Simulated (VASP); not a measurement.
# C (Fmmm) in VASP: a series of runs, part 2 of 2

VASP 6.6.1. The steps go on from the part before.

## Step 3: Single point, LDA (biaxial strain in the a-b plane: -2.0 %, then relaxed in part)

File INCAR:

```
PREC = Accurate
ENCUT = 520
EDIFF = 1E-6
ISMEAR = 0
SIGMA = 0.1
LREAL = False
LASPH = True
NELM = 80
ALGO = Normal
ISIF = 2
LWAVE = False
LCHARG = True
GGA = CA
LELF = True
LVHAR = True
NBANDS = 26
```

File KPOINTS:

```
Automatic mesh
0
Gamma
  14 8 6
```

File POSCAR:

```
C
1.0
    2.3966387185      0.0000000000      0.0000000000
    0.0000000000      4.1488034945      0.0000000000
    0.0000000000      0.0000000000      6.6839177397
C
8
Direct
    0.5000000000      0.6666730990      0.5000000000
    0.0000000000      0.8333269010      0.5000000000
    0.5000000000      0.1666730990      0.0000000000
    0.0000000000      0.3333269010      0.0000000000
    0.0000000000      0.6666730990      0.0000000000
    0.5000000000      0.8333269010      0.0000000000
    0.0000000000      0.1666730990      0.5000000000
    0.5000000000      0.3333269010      0.5000000000
```

Potentials or basis: VASP PAW LDA potentials, release 64 (C).

Run with:

```
cat potpaw_LDA.64/C/POTCAR > POTCAR
mpirun -np 1 vasp_std > vasp.out
```

OUTCAR:

```text
PREC = Accurate
   ENCUT = 520
   EDIFF = 1E-6
   ISMEAR = 0
   LREAL = False
   LASPH = True
   NELM = 80
   ISIF = 2
   GGA = CA

 ion  position               nearest neighbor table
   1  0.500  0.667  0.500-   8 1.38   2 1.38   2 1.38
   2  0.000  0.833  0.500-   7 1.38   1 1.38   1 1.38
   3  0.500  0.167  0.000-   6 1.38   4 1.38   4 1.38
   4  0.000  0.333  0.000-   5 1.38   3 1.38   3 1.38
   5  0.000  0.667  0.000-   4 1.38   6 1.38   6 1.38
   6  0.500  0.833  0.000-   3 1.38   5 1.38   5 1.38
   7  0.000  0.167  0.500-   2 1.38   8 1.38   8 1.38
   8  0.500  0.333  0.500-   1 1.38   7 1.38   7 1.38

  LATTYP: Found a simple orthorhombic cell.
 ALAT       =     2.3966387185
 B/A-ratio  =     1.7310925766
 C/A-ratio  =     2.7888716343

  Lattice vectors:

 A1 = (   2.3966387185,   0.0000000000,   0.0000000000)
 A2 = (   0.0000000000,   4.1488034945,   0.0000000000)
[... 202 lines left out ...]

 val. band max:        5.0506864617   @ k =   0.3571   0.0000   0.0000
 cond. band min:       5.0930518622   @ k =   0.2857   0.0000   0.1667
 fundamental gap:      0.0423654005
 Fermi energy:         5.0657059025

 k-point     1 :       0.0000    0.0000    0.0000
  band No.  band energies     occupation
      1     -15.0025      2.00000
      2     -14.6841      2.00000
      3      -9.2759      2.00000
      4      -9.0426      2.00000
      5      -8.6493      2.00000
      6      -8.4725      2.00000
[... 685 lines left out ...]
     25      15.2627      0.00000
     26      15.2627      0.00000

 [... further k-points ...]

------------------------ aborting loop because EDIFF is reached ----------------------------------------

  FORCE on cell =-STRESS in cart. coord.  units (eV):
  Direction    XX          YY          ZZ          XY          YZ          ZX
  --------------------------------------------------------------------------------------
  -------------------------------------------------------------------------------------
  Total       12.4773456     12.4007375     -0.0623187      0.0000000      0.0000000      0.0000000
  in kB      300.7989082    298.9520706     -1.5023557      0.0000000      0.0000000      0.0000000
  external PRESSURE =     199.4162077 kB  Pullay stress =       0.0000000 kB

 VOLUME and BASIS-vectors are now :
 -----------------------------------------------------------------------------
  energy-cutoff  :      520.00
  volume of cell :       66.46
      direct lattice vectors                 reciprocal lattice vectors
     2.396638719  0.000000000  0.000000000     0.417251041  0.000000000  0.000000000
     0.000000000  4.148803495  0.000000000     0.000000000  0.241033349  0.000000000
     0.000000000  0.000000000  6.683917740     0.000000000  0.000000000  0.149612853

 POSITION                                       TOTAL-FORCE (eV/Angst)
 -----------------------------------------------------------------------------------
      1.19832      2.76590      3.34196         0.000000      0.000695     -0.000000
      0.00000      3.45731      3.34196        -0.000000     -0.000695      0.000000
      1.19832      0.69149      0.00000         0.000000      0.000695      0.000000
      0.00000      1.38291      0.00000        -0.000000     -0.000695      0.000000
      0.00000      2.76590      0.00000        -0.000000      0.000695     -0.000000
      1.19832      3.45731      0.00000        -0.000000     -0.000695      0.000000
      0.00000      0.69149      3.34196         0.000000      0.000695      0.000000
      1.19832      1.38291      3.34196        -0.000000     -0.000695      0.000000
 -----------------------------------------------------------------------------------
    total drift:                                0.000000      0.000000      0.000000

  FREE ENERGIE OF THE ION-ELECTRON SYSTEM (eV)
  ---------------------------------------------------
  free  energy   TOTEN  =       -80.6169043440 eV

  energy  without entropy=      -80.6159236218  energy(sigma->0) =      -80.61641398
```

OSZICAR:

```text
N       E                     dE             d eps       ncg     rms          rms(c)
DAV:   1     0.936319216425E+02    0.93632E+02   -0.16275E+04  8320   0.115E+03
DAV:   2    -0.794526820854E+02   -0.17308E+03   -0.16080E+03 10922   0.246E+02
DAV:   3    -0.874319958306E+02   -0.79793E+01   -0.79088E+01 10950   0.493E+01
DAV:   4    -0.875354280136E+02   -0.10343E+00   -0.10330E+00 10624   0.657E+00
DAV:   5    -0.875377870376E+02   -0.23590E-02   -0.23583E-02 10776   0.950E-01    0.144E+01
DAV:   6    -0.822319474859E+02    0.53058E+01   -0.49162E+00  9310   0.107E+01    0.820E+00
DAV:   7    -0.806135461568E+02    0.16184E+01   -0.52508E+00  9406   0.112E+01    0.233E+00
DAV:   8    -0.806209385957E+02   -0.73924E-02   -0.21565E-01  9826   0.223E+00    0.475E-01
DAV:   9    -0.806169650951E+02    0.39735E-02   -0.91721E-03 10512   0.499E-01    0.152E-01
DAV:  10    -0.806169108479E+02    0.54247E-04   -0.92548E-04 10208   0.157E-01    0.935E-02
DAV:  11    -0.806169042595E+02    0.65884E-05   -0.30333E-05 10480   0.298E-02    0.109E-02
DAV:  12    -0.806169043440E+02   -0.84477E-07   -0.46133E-07  7778   0.406E-03
   1 F= -.80616904E+02 E0= -.80616414E+02  d E =-.980722E-03
```

Run time: 1.8 min. Hardware: 1 thread of Intel Xeon 6975P-C (Granite Rapids), shared host; peak memory 0.28 GiB.

What came out:

* Free energy: -80.6169 eV
* Pressure: 19.9 GPa
* Band gap on the k mesh: zero (bands 16 and 17 overlap by 0.19 eV)

Caveat: the cell differs from its parent crystal (biaxial strain in the a-b plane: -2.0 %, then relaxed in part); the stress differs along the axes, from -0 to 30 GPa.

## Step 4: Single point, LDA (biaxial strain in the a-b plane: -3.0 %)

File INCAR:

```
PREC = Accurate
ENCUT = 520
EDIFF = 1E-6
ISMEAR = 0
SIGMA = 0.1
LREAL = False
LASPH = True
NELM = 60
ALGO = Normal
ISIF = 2
LWAVE = False
LCHARG = False
GGA = CA
NBANDS = 26
```

File KPOINTS:

```
regular mesh
0
Gamma
  14 8 6
```

Edit POSCAR of step 3 so:

```diff
@@ -2,5 +2,5 @@
 1.0
-    2.3966387185      0.0000000000      0.0000000000
-    0.0000000000      4.1488034945      0.0000000000
-    0.0000000000      0.0000000000      6.6839177397
+    2.3721832214      0.0000000000      0.0000000000
+    0.0000000000      4.1064687650      0.0000000000
+    0.0000000000      0.0000000000      6.8565572217
 C
```

Run with:

```
cat potpaw_LDA.64/C/POTCAR > POTCAR
mpirun -np 1 vasp_std > vasp.out
```

Run time: 1.7 min. Hardware: 1 thread of Intel Xeon 6975P-C (Granite Rapids), shared host; peak memory 0.28 GiB.

The run converged. Its results:

```yaml
Free_energy: -80.2906 eV
Pressure: 30.0 GPa
Band_gap_on_the_k_mesh: zero (bands 16 and 17 overlap by 0.07 eV)
```

Stress tensor (GPa, compression positive):
```
45.39  0.00  0.00
 0.00 45.31  0.00
 0.00  0.00 -0.81
```

Levels at points of the mesh, in eV from the Fermi level:
```
           k point  band 14  band 15  band 16  band 17  band 18  band 19
(0.00, 0.00, 0.00)    -2.85    -2.85    -1.84     1.03     2.56     3.32
(0.50, 0.00, 0.00)    -3.58    -2.30    -2.30     2.71     2.71     3.74
(0.00, 0.50, 0.00)    -5.12    -5.09    -5.09     5.29     5.29     7.77
(0.50, 0.50, 0.00)    -2.58    -2.58    -2.58     1.91     1.91     1.91
(0.00, 0.00, 0.50)    -2.85    -2.50    -2.50     1.72     1.72     5.80
(0.50, 0.00, 0.50)    -2.98    -2.98    -2.98     3.19     3.19     3.19
(0.00, 0.50, 0.50)    -5.11    -5.11    -5.11     7.47     7.47     7.47
(0.50, 0.50, 0.50)    -2.51    -2.51    -2.51     1.71     1.71     1.71
```

Caveat: the cell differs from its parent crystal (biaxial strain in the a-b plane: -3.0 %); the stress differs along the axes, from -1 to 45 GPa.

## Step 5: Summary

```tsv
cell	gap on the mesh (eV)	pressure (GPa)
a = 2.372, b = 4.106, c = 6.668 Å, 8 atoms	none	31.0
a = 2.397, b = 4.149, c = 6.684 Å, 8 atoms	none	19.9
a = 2.372, b = 4.106, c = 6.857 Å, 8 atoms	none	30.0
```

Alike in all rows: task single point; level LDA; potentials or basis VASP PAW LDA potentials, release 64 (C); no spin polarisation; k mesh 14 × 8 × 6; cutoff (eV) 520; smearing gaussian 0.1 eV.

Caveats: the stress differs along the axes, from -0 to 47 GPa (at least some runs); the stress differs along the axes, from -0 to 30 GPa (at least some runs); the stress differs along the axes, from -1 to 45 GPa (at least some runs).

Total energies depend on the potentials used, so only differences within one code and one set of settings carry meaning.

The gap in the log of VASP goes by the Fermi energy; the results here count the filled bands.